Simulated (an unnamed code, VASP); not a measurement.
# InSe in VASP and in the unnamed code

Contents of INCAR:

```
PREC     = Accurate       # precision mode
ENCUT    = 520            # plane-wave cutoff, eV
EDIFF    = 1E-6           # SCF threshold, eV
ISMEAR   = 0              # smearing method
SIGMA    = 0.05           # smearing width, eV
LREAL    = F              # projectors in reciprocal space
LASPH    = T              # aspherical terms in the spheres
NELM     = 100            # most SCF steps
ALGO     = Normal         # electronic algorithm
ISIF     = 2              # what is computed and relaxed
LWAVE    = F              # write WAVECAR
LCHARG   = T              # write CHGCAR
GGA      = PE             # functional
LELF     = T              # ELF
LVHAR    = T            
NBANDS   = 27             # bands
```

File KPOINTS:

```
Automatic mesh
0
Gamma
  8 8 6
```

POSCAR

```
InSe
1.0
    5.7418854575     -2.0623790766     -0.1306417848
    5.7418854575      2.0623790766     -0.1306417848
   -1.6623467844      0.0000000000      5.4603689881
In Se
2 2
Direct
    0.8949049572      0.8847606486      0.0632303726
    0.1050950428      0.1152393514      0.9367696274
    0.6794032498      0.6598627102      0.6935576746
    0.3205967502      0.3401372898      0.3064423254
```

Input for the unnamed code:

```yaml
crystal:
  lattice:
    - [5.7418854575, -2.0623790766, -0.1306417848]
    - [5.7418854575, 2.0623790766, -0.1306417848]
    - [-1.6623467844, 0.0, 5.4603689881]
  atoms:
    - { symbol: In, position: [0.8949049572, 0.8847606486, 0.0632303726] }
    - { symbol: In, position: [0.1050950428, 0.1152393514, 0.9367696274] }
    - { symbol: Se, position: [0.6794032498, 0.6598627102, 0.6935576746] }
    - { symbol: Se, position: [0.3205967502, 0.3401372898, 0.3064423254] }
basis:
  ecutwfc: 420
kpoints:
  mp_grid: { grid: [8, 8, 6] }
hamiltonian:
  xc: pbe
  pseudopotentials: { kind: paw, paw: { folder: soft_1 } }
scf:
  occupations: { method: gaussian, width: 0.05 }
output:
  forces: true
  stress: true
  eigenvalues: true
```

Change from the starting cell: mode 4 frozen in at +0.054 Å and mode 10 at -0.040 Å (largest displacements).

Alike in both runs: task single point; functional PBE; k mesh 8 × 8 × 6; occupations gaussian, width 0.05 eV; no spin polarisation.

|  | VASP | unnamed code |
| --- | --- | --- |
| version | VASP 6.6.1 | unnamed code |
| potentials or method | VASP PAW PBE potentials, release 64 (In_d, Se) | scalar-relativistic, plane waves, PAW |
| plane-wave cutoff (eV) | 520 | 420 |
| valence electrons in the cell | 38 | 58 |

VASP gave:

```
gap on the k mesh at the Fermi level (eV)                     : 1.02
least direct gap on the mesh (eV)                             : 1.17
pressure (GPa)                                                : -0.1
traceless stress, the component that is largest in VASP (GPa) : -1.01
rms of the force components (eV/Å)                            : 0.163
```

**Question.** Which values does the unnamed code return?

**Answer.** gap on the k mesh at the Fermi level (eV): 1.03; least direct gap on the mesh (eV): 1.18; pressure (GPa): -0.1; traceless stress, the component that is largest in VASP (GPa): -1.01; rms of the force components (eV/Å): 0.162.

Atom by atom the forces differ by 0.008 eV/Å (rms over components). With one functional, cell and mesh, what is left measures potentials, basis and numerics. VASP's potentials hold 38 valence electrons a cell and the unnamed code's 58, so a difference there can come from the potentials and not from the codes.

Time and hardware:

|  | VASP | unnamed code |
| --- | --- | --- |
| wall time | not given | 47 s |
| run on | 1 core | 2 threads |
| processor | Intel Xeon 6975P-C (Granite Rapids) | Arm Neoverse N1 |
| launch command | `mpirun -np 1 vasp_std > vasp.out` | `dft run input.yaml --threads 2 --pin off --max-ram 4096MiB --backend cpu --events-out ev --progress --plain --runs-dir out` |

Each run was timed once on a shared host, so it is rough. A run may also have computed things that aren't shown. The unnamed code was a development build. These times show the scale of the cost.
